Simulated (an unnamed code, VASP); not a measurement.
## LiY3 in VASP and in the unnamed code

```xyz
4
Lattice="2.9326 0.0000 0.0000 0.0000 2.9326 0.0000 0.0000 0.0000 9.6528" Properties=species:S:1:pos:R:3 pbc="T T T"
Li    0.0000    0.0000    0.0000
Y     1.4663    1.4663    7.0878
Y     0.0000    0.0000    4.8264
Y     1.4663    1.4663    2.5650
```

Change from the starting cell: species swapped into the TlIn3 type (P4/mmm, No. 123).

Alike in both runs: task single point; functional PBE; k mesh 6 × 6 × 2; occupations gaussian, width 0.1 eV; no spin polarisation.

```csv
,VASP,unnamed code
version,VASP 6.6.1,unnamed code
potentials or method,"VASP PAW PBE potentials, release 64 (Li_sv, Y_sv)","scalar-relativistic, plane waves, PAW"
plane-wave cutoff (eV),520,420
valence electrons in the cell,36,36
```

```csv
,VASP,unnamed code,unnamed code less VASP
gap on the k mesh at the Fermi level (eV),none,none,-
rms of the force components (eV/Å),0.765,0.772,+0.0064
```

Atom by atom the forces differ by 0.006 eV/Å (rms over components). A gap of «none» marks a metal or a gap that the smearing closes.

Noted on VASP's run: the cutoff is under 1.25 times that of the potentials, so the pressure is a little rough.

Time and hardware:

- unnamed code: 2.2 s of wall time on 1 thread of an Intel Xeon Platinum 8259CL (Skylake/Cascade Lake), started by `dft run input.yaml --threads 1 --pin off --max-ram 2560MiB --backend cpu --events-out ev --progress --plain --runs-dir out`.

Each time is that of a single run on a host shared with other jobs, which can slow it. A run may also have computed things that aren't shown. The unnamed code was a development build.
